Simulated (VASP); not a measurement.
Input of a VASP 6.6.1 run:

Contents of INCAR:

```
PREC = Accurate
ENCUT = 520
EDIFF = 1E-6
ISMEAR = -1
SIGMA = 0.01
LREAL = False
LASPH = True
NELM = 120
ALGO = Normal
ISIF = 2
LWAVE = False
LCHARG = False
GGA = PE
NBANDS = 102
NELECT = 168.0
GGA_COMPAT = False
```

Contents of KPOINTS:

```
Automatic mesh
0
Gamma
  1 1 1
  0.25 0.25 0.25
```

File POSCAR:

```
Hf8O15
1.0
   -0.8929106200      5.2124939800      5.2775973300
    4.2687115500      0.0000000000      5.2725637200
    5.1616221700      5.2124939800     -0.0050336100
Hf O
8 15
Direct
    0.4398052982      0.2634042053      0.0206063606
    0.9586767828      0.7535748428      0.5038939232
    0.0069807674      0.7817399287      0.9449015790
    0.5156658396      0.2487939809      0.4580759085
    0.0510070010      0.2366854742      0.4854680550
    0.5612616868      0.7496895240      0.9613309590
    0.4773602942      0.7220116257      0.5776603967
    0.9906542997      0.2197595378      0.0545637900
    0.1411307211      0.8374521028      0.6036803070
    0.6131007240      0.3891557831      0.1357688220
    0.1108467162      0.4146838308      0.1307719801
    0.6044768474      0.9049299577      0.6433275673
    0.3664926283      0.6548959603      0.8926391856
    0.8609542154      0.1543337303      0.3983414356
    0.4019555972      0.0724409074      0.3619840860
    0.8924647398      0.5858414389      0.8611800672
    0.3067725394      0.0263971940      0.0472468622
    0.7979868702      0.5402502693      0.5215630471
    0.0423684770      0.1239828432      0.7994663562
    0.2090785651      0.4667810739      0.4502597504
    0.6900773962      0.9591067630      0.9780546023
    0.4689512436      0.3829389616      0.6810036577
    0.9505612099      0.8880380826      0.1938330134
```

Potentials or basis: VASP PAW PBE potentials, release 64 (Hf_pv, O).

Run with:

```console
$ cat potpaw_PBE.64/Hf_pv/POTCAR potpaw_PBE.64/O/POTCAR > POTCAR
$ mpirun -np 1 vasp_std > vasp.out
```

Problem. What does it give for the largest force?

Solution. 0.164 eV/Å.

Forces in eV/Å, atoms in the order of the input:
```
Hf  -0.097 -0.059 -0.073
Hf   0.007 -0.087  0.047
Hf  -0.010  0.029  0.115
Hf   0.020 -0.066  0.033
Hf   0.068  0.085 -0.021
Hf   0.023 -0.012  0.090
Hf   0.112  0.053 -0.039
Hf  -0.058 -0.081 -0.130
O    0.040  0.000 -0.027
O   -0.054  0.018 -0.003
O   -0.020  0.008 -0.042
O   -0.063  0.032 -0.056
O   -0.052  0.002  0.020
O   -0.030  0.036  0.117
O    0.104  0.032 -0.040
O    0.035 -0.013  0.075
O    0.040  0.055  0.064
O   -0.053  0.019  0.038
O    0.048 -0.095 -0.001
O    0.005 -0.065 -0.098
O    0.013 -0.061 -0.058
O   -0.010  0.049 -0.015
O   -0.066  0.120  0.004
```

Caveat: the k points lie up to 0.55 Å⁻¹ apart; the cell carries a net charge on a neutralising background, which shifts energy and pressure.

Cost: the PBE single point behind this (23 atoms in its input) took 1.9 min of wall time on one MPI rank of Intel Xeon 8481C. The host was shared, so the time is rough.
